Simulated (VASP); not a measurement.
# C (Fmmm) in VASP: notebook

The runs below take C through single point, with PBE+D3(BJ).

All numbers are computed with VASP 6.6.1; they aren't measurements. Logs are shortened: lines on timing, memory, paths and dates and some standing lists are left out, and cuts for length are marked.

## 1. The cell of the first run

Symmetry: Fmmm, No. 69, orthorhombic system. The conventional cell has a = 2.449 Å, b = 4.240 Å, c = 6.750 Å, α = 90.00°, β = 90.00°, γ = 90.00°. Within 1.8 Å of C (site symmetry m2m) lie 3 C at 1.38 to 1.49 Å.

## 2. Single point, PBE+D3(BJ) (atoms shifted along a free coordinate)

The input, INCAR:

```
SYSTEM = C
PREC = Accurate ; ENCUT = 520
EDIFF = 1E-6 ; ISMEAR = 0
SIGMA = 0.03 ; LREAL = .False.
LASPH = .True. ; NELM = 60
ALGO = Normal ; ISIF = 2
LWAVE = .False. ; LCHARG = .False.
GGA = PE ; IVDW = 12
NBANDS = 11
```

The input, KPOINTS:

```
Automatic mesh
0
Gamma
  16 16 16
  0 0 0
```

The input, POSCAR:

```
C
1.0
    0.0000000000      2.1198076564      3.3751236194
    1.2245246718      0.0000000000      3.3751236194
    1.2245246718      2.1198076564      0.0000000000
C
2
Direct
    0.1754825005      0.8245174995      0.1754825005
    0.8245174995      0.1754825005      0.8245174995
```

Potentials or basis: VASP PAW PBE potentials, release 64 (C).

Launch:

```console
$ cat potpaw_PBE.64/C/POTCAR > POTCAR
$ mpirun -np 1 vasp_std > vasp.out
```

OUTCAR:

```text
SYSTEM = C
   PREC = Accurate
   ENCUT = 520
   EDIFF = 1E-6
   ISMEAR = 0
   LREAL = .False.
   LASPH = .True.
   NELM = 60
   ISIF = 2
   GGA = PE
   IVDW = 12
 IVDW          = 12

 ion  position               nearest neighbor table
   1  0.175  0.825  0.175-   2 1.38   2 1.38   2 1.49
   2  0.825  0.175  0.825-   1 1.38   1 1.38   1 1.49

  LATTYP: Found a face centered orthorhombic cell.
 ALAT       =     2.4490493436
 B/A-ratio  =     1.7311269468
 C/A-ratio  =     2.7562724518

  Lattice vectors:

 A1 = (   0.0000000000,   2.1198076564,   3.3751236194)
 A2 = (   1.2245246718,   0.0000000000,   3.3751236194)
 A3 = (   1.2245246718,   2.1198076564,   0.0000000000)

Analysis of symmetry for initial positions (statically):
=====================================================================
 Subroutine PRICEL returns:
 Original cell was already a primitive cell.

 Routine SETGRP: Setting up the symmetry group for a
 face centered orthorhombic supercell.

 Subroutine GETGRP returns: Found  8 space group operations
 (whereof  8 operations were pure point group operations)
 out of a pool of  8 trial point group operations.

The static configuration has the point symmetry D_2h.

Analysis of symmetry for dynamics (positions and initial velocities):
=====================================================================
 Subroutine PRICEL returns:
 Original cell was already a primitive cell.

 Routine SETGRP: Setting up the symmetry group for a
 face centered orthorhombic supercell.

 Subroutine GETGRP returns: Found  8 space group operations
 (whereof  8 operations were pure point group operations)
 out of a pool of  8 trial point group operations.

The dynamic configuration has the point symmetry D_2h.

 Subroutine INISYM returns: Found  8 space group operations
 (whereof  8 operations are pure point group operations),
 and found     1 'primitive' translations

----------------------------------------------------------------------------------------

                                     Primitive cell

  volume of cell :      17.5220

  direct lattice vectors                    reciprocal lattice vectors
     0.000000000  2.119807656  3.375123619    -0.408321704  0.235870457  0.148142722
     1.224524672  0.000000000  3.375123619     0.408321704 -0.235870457  0.148142722
     1.224524672  2.119807656  0.000000000     0.408321704  0.235870457 -0.148142722

  length of vectors
     3.985604590  3.590392753  2.448069683     0.494274976  0.494274976  0.494274976
[... 89 lines left out ...]
   POTIM  = 0.5000    time-step for ionic-motion
   TEBEG  =    0.0;   TEEND  =   0.0 temperature during run
   PSTRESS=    0.0 pullay stress
   NELECT =       8.0000    total number of electrons
   NUPDOWN=      -1.0000    fix difference up-down
   EMIN   =  10.00;   EMAX   =-10.00  energy-range for DOS
   EFERMI =   0.00;   METHOD = LEGACY
   ISMEAR =     0;   SIGMA  =   0.03  broadening in eV -4-tet -1-fermi 0-gaus
   EFERMI_NEDOS =   21; number of points for ismear=-14 and -15
   IALGO  =     38    algorithm
   IMIX   =      4    mixing-type and parameters
     AMIX     =   0.40;   BMIX     =  1.00
     AMIX_MAG =   1.60;   BMIX_MAG =  1.00
  volume/ion in A,a.u.               =       8.76        59.12
  Fermi-wavevector in a.u.,A,eV,Ry     =   1.260599  2.382187 21.621150  1.589110
  Thomas-Fermi vector in A             =   2.394100
   LORBIT       =      0    0 simple, 1 ext, 2 COOP (PROOUT), +10 PAW based schemes
   GGA     = PE    functional components
   LHFCALC =     F    Hartree Fock is set to
   AEXX    =    0.0000 exact exchange contribution
   IVDW    =    12    specifies the selected vdW correction
   LEPSILON=     F    determine dielectric tensor
   LRPA    =     F    only Hartree local field effects (RPA)
 non-spin polarized calculation
 Gauss-broadening in eV      SIGMA  =   0.03
  energy-cutoff  :      520.00
  volume of cell :       17.52
 maximum number of plane-waves:       487
 NGX is ok and might be reduce to    30

 number of electron       8.0000000 magnetization

 Free energy of the ion-electron system (eV)
  ---------------------------------------------------
  ext. energy  EPLUGINS =         0.00000000
  ---------------------------------------------------
  free energy    TOTEN  =       -18.26599067 eV

  energy without entropy =      -18.26595881  energy(sigma->0) =      -18.26597474

 E-fermi :   4.6697     XC(G=0): -10.3164

 val. band max:        4.6639721342   @ k =  -0.1875   0.1250   0.3125
 cond. band min:       4.6755146170   @ k =  -0.1875   0.1250   0.3125
 fundamental gap:      0.0115424828
 Fermi energy:         4.6697433765

 k-point     1 :       0.0000    0.0000    0.0000
  band No.  band energies     occupation
      1     -15.0686      2.00000
      2      -1.9964      2.00000
      3       0.6386      2.00000
      4       2.9357      2.00000
      5       8.9115      0.00000
      6      11.7144      0.00000
      7      14.7836      0.00000
      8      16.4141      0.00000
      9      17.8897      0.00000
     10      27.5408      0.00000
     11      30.3723      0.00000
[... 309 lines left out ...]
 k-point    24 :      -0.0625    0.0625   -0.0000
  band No.  band energies     occupation
      1     -14.6949      2.00000
      2      -1.5604      2.00000
      3      -0.4476      2.00000
      4       1.9205      2.00000
      5       9.3666      0.00000
      6      12.5587      0.00000
      7      14.9954      0.00000
      8      15.4873      0.00000
      9      18.6735      0.00000
     10      27.7604      0.00000
     11      28.7480      0.00000

 [... further k-points ...]

------------------------ aborting loop because EDIFF is reached ----------------------------------------

 Edisp (eV)   -0.31075

 E8    (eV) :    -0.0880

  FORCE on cell =-STRESS in cart. coord.  units (eV):
  Direction    XX          YY          ZZ          XY          YZ          ZX
  --------------------------------------------------------------------------------------
  -------------------------------------------------------------------------------------
  Total       2.38958     0.52966     0.00662     0.00000     0.00000     0.00000
  in kB     218.49820    48.43106     0.60538     0.00000     0.00000     0.00000
  external pressure =       89.18 kB  Pullay stress =        0.00 kB

 VOLUME and BASIS-vectors are now :
 -----------------------------------------------------------------------------
  energy-cutoff  :      520.00
  volume of cell :       17.52
      direct lattice vectors                 reciprocal lattice vectors
     0.000000000  2.119807656  3.375123619    -0.408321704  0.235870457  0.148142722
     1.224524672  0.000000000  3.375123619     0.408321704 -0.235870457  0.148142722
     1.224524672  2.119807656  0.000000000     0.408321704  0.235870457 -0.148142722

 POSITION                                       TOTAL-FORCE (eV/Angst)
 -----------------------------------------------------------------------------------
      1.22452      0.74398      3.37512         0.000000     -3.820938      0.000000
      1.22452      3.49564      3.37512         0.000000      3.820938      0.000000
 -----------------------------------------------------------------------------------
    total drift:                                0.000000      0.000000     -0.000000

  FREE ENERGIE OF THE ION-ELECTRON SYSTEM (eV)
  ---------------------------------------------------
  free  energy   TOTEN  =       -18.5767382938 eV

  energy  without entropy=      -18.5767064368  energy(sigma->0) =      -18.57672237
```

stdout:

```text
POSCAR found type information on POSCAR C
 POSCAR found :  1 types and       2 ions
 scaLAPACK will be used
 LDA part: xc-table for (Slater+PW92), standard interpolation
 POSCAR, INCAR and KPOINTS ok, starting setup
 FFT: planning ... GRIDC
 FFT: planning ... GRID_SOFT
 FFT: planning ... GRID
 WAVECAR not read
 entering main loop
```

It took 60 s on 1 thread of Intel Xeon 6975P-C (Granite Rapids), shared host; peak memory 0.22 GiB.

What came out:

```yaml
Free_energy: -18.5767 eV
Pressure: 8.9 GPa
Largest_force: 3.821 eV/Å
Dispersion_energy_per_atom: -0.155 eV
```

Forces in eV/Å, atoms in the order of the input:
```
C    0.000 -3.821  0.000
C    0.000  3.821  0.000
```

Caveat: the cell differs from its parent crystal (atoms shifted along a free coordinate); the stress differs along the axes, from 0 to 22 GPa; forces of over 1 eV/Å act on the atoms, so gaps and moduli don't describe the material at rest.

## 3. Single point, PBE+D3(BJ) (atoms shifted along a free coordinate)

The input, INCAR:

```
PREC = Accurate
ENCUT = 520
EDIFF = 1E-6
ISMEAR = 0
SIGMA = 0.03
LREAL = F
LASPH = T
NELM = 100
ALGO = Normal
ISIF = 2
LWAVE = F
LCHARG = F
GGA = PE
IVDW = 12
NBANDS = 11
```

The input, KPOINTS:

```
Automatic mesh
0
Gamma
  16 16 16
```

The input, POSCAR:

```
C
1.0
    0.0000000000      2.1198076564      3.3751236194
    1.2245246718      0.0000000000      3.3751236194
    1.2245246718      2.1198076564      0.0000000000
C
2
Direct
    0.1403389013      0.8596610987      0.1403389013
    0.8596610987      0.1403389013      0.8596610987
```

Potentials or basis: VASP PAW PBE potentials, release 64 (C).

Launch:

```console
$ cat potpaw_PBE.64/C/POTCAR > POTCAR
$ mpirun -np 1 vasp_std > vasp.out
```

Wall time 61 s (1 thread of Intel Xeon 6975P-C (Granite Rapids), shared host); peak memory 0.22 GiB.

It converged, with:

```
Free energy                : -17.0434 eV
Pressure                   : 36.1 GPa
Largest force              : 16.559 eV/Å
Band gap on the k mesh     : zero (bands 4 and 5 overlap by 1.93 eV)
Dispersion energy per atom : -0.156 eV
```

Forces in eV/Å, atoms in the order of the input:
```
C     0.000  16.559   0.000
C     0.000 -16.559   0.000
```

Stress tensor (GPa, compression positive):
```
  7.54   0.00   0.00
  0.00 101.52   0.00
  0.00   0.00  -0.81
```

Levels at points of the mesh, in eV from the Fermi level:
```
           k point  band 1  band 2  band 3  band 4  band 5  band 6  band 7  band 8  band 9
(0.00, 0.00, 0.00)  -19.84   -6.88   -5.87    0.62    4.27    4.27   10.92   12.23   14.82
(0.50, 0.00, 0.00)  -15.16  -12.44   -6.53   -3.37    3.15    5.71   12.54   13.81   17.95
(0.50, 0.50, 0.00)  -19.57   -8.71   -5.82    0.58    4.20   10.09   10.73   12.28   15.15
(0.50, 0.00, 0.50)  -15.31  -13.41   -5.35   -0.28    0.35    8.51   10.44   11.72   18.67
(0.00, 0.50, 0.50)  -15.18  -13.19   -5.41   -1.41   -1.31    8.14   14.20   16.73   18.10
```

Caveat: the cell differs from its parent crystal (atoms shifted along a free coordinate); the stress differs along the axes, from -1 to 102 GPa; forces of over 1 eV/Å act on the atoms, so gaps and moduli don't describe the material at rest.

(Continued in part 2 of 2.)
